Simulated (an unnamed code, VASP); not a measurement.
BN: VASP beside the unnamed code

File POSCAR:

```
BN
1.0
    2.5539396017      0.0000000000      0.0000000000
   -1.2769698009      2.2117765748      0.0000000000
    0.0000000000      0.0000000000      4.2268550000
B N
2 2
Direct
    0.6666666667      0.3333333333      1.0115531259
    0.3333333333      0.6666666667      0.4997240000
    0.6666666667      0.3333333333      0.6252760000
    0.3333333333      0.6666666667      0.1252760000
```

File INCAR.step1:

```
PREC = Accurate
ENCUT = 1460
ISMEAR = 0
SIGMA = 0.05
LREAL = False
LASPH = True
NELM = 120
NBANDS = 16
GGA = PE
ALGO = Normal
EDIFF = 1E-5
LWAVE = True
LCHARG = False
GGA_COMPAT = False
```

The input INCAR.step2:

```
PREC = Accurate
ENCUT = 1460
EDIFF = 1E-6
ISMEAR = 0
SIGMA = 0.05
LREAL = False
LASPH = True
NELM = 120
ALGO = Normal
ISIF = 2
LWAVE = False
LCHARG = False
METAGGA = R2SCAN
LMIXTAU = True
NBANDS = 16
ISTART = 1
GGA_COMPAT = False
```

The input KPOINTS:

```
Automatic mesh
0
Gamma
  12 12 6
```

Input for the unnamed code:

```yaml
crystal:
  lattice:
    - [2.5539396017, 0.0, 0.0]
    - [-1.2769698009, 2.2117765748, 0.0]
    - [0.0, 0.0, 4.226855]
  atoms:
    - { symbol: B, position: [0.6666666667, 0.3333333333, 1.0115531259] }
    - { symbol: B, position: [0.3333333333, 0.6666666667, 0.499724] }
    - { symbol: "N", position: [0.6666666667, 0.3333333333, 0.625276] }
    - { symbol: "N", position: [0.3333333333, 0.6666666667, 0.125276] }
basis:
  ecutwfc: 500
kpoints:
  mp_grid: { grid: [12, 12, 6] }
hamiltonian:
  xc: r2scan
scf:
  occupations: { method: gaussian, width: 0.05 }
output:
  forces: true
  stress: true
  eigenvalues: true
```

Alike in both runs: task single point; functional r2SCAN; k mesh 12 × 12 × 6; occupations gaussian, width 0.05 eV; no spin polarisation.

|  | VASP | unnamed code |
| --- | --- | --- |
| version | VASP 6.6.1 | unnamed code |
| potentials or method | VASP PAW PBE potentials, release 64 (B_h, N_h) | scalar-relativistic, plane waves, PAW |
| plane-wave cutoff (eV) | 1460 | 500 |
| valence electrons in the cell | 16 | 16 |

|  | VASP | unnamed code | unnamed code less VASP |
| --- | --- | --- | --- |
| gap on the k mesh at the Fermi level (eV) | 6.03 | 6.05 | +0.016 |
| least direct gap on the mesh (eV) | 8.98 | 8.99 | +0.007 |
| pressure (GPa) | -4.6 | -4.1 | +0.51 |
| traceless stress, the component that is largest in VASP (GPa) | 0.21 | 0.20 | -0.018 |
| rms of the force components (eV/Å) | 0.541 | 0.540 | -0.0009 |

VASP's potentials were made for PBE, not for r2SCAN. Atom by atom the forces differ by 0.002 eV/Å (rms over components).

How long it took:

|  | VASP | unnamed code |
| --- | --- | --- |
| wall time | not given | 12 s |
| run on | 1 core | 2 threads |
| processor | Intel Xeon Platinum 8259CL (Skylake/Cascade Lake) | Intel Xeon at 2.5 GHz (Skylake/Cascade Lake) |
| launch command | `mpirun -np 1 vasp_std > vasp.out` | `dft run input.yaml --threads 2 --pin off --max-ram 5120MiB --backend cpu --events-out ev --progress --plain --runs-dir out` |

Each time is that of a single run on a host shared with other jobs, which can slow it. A time includes anything else that the run computed. The unnamed code was a development build. These times show the scale of the cost.
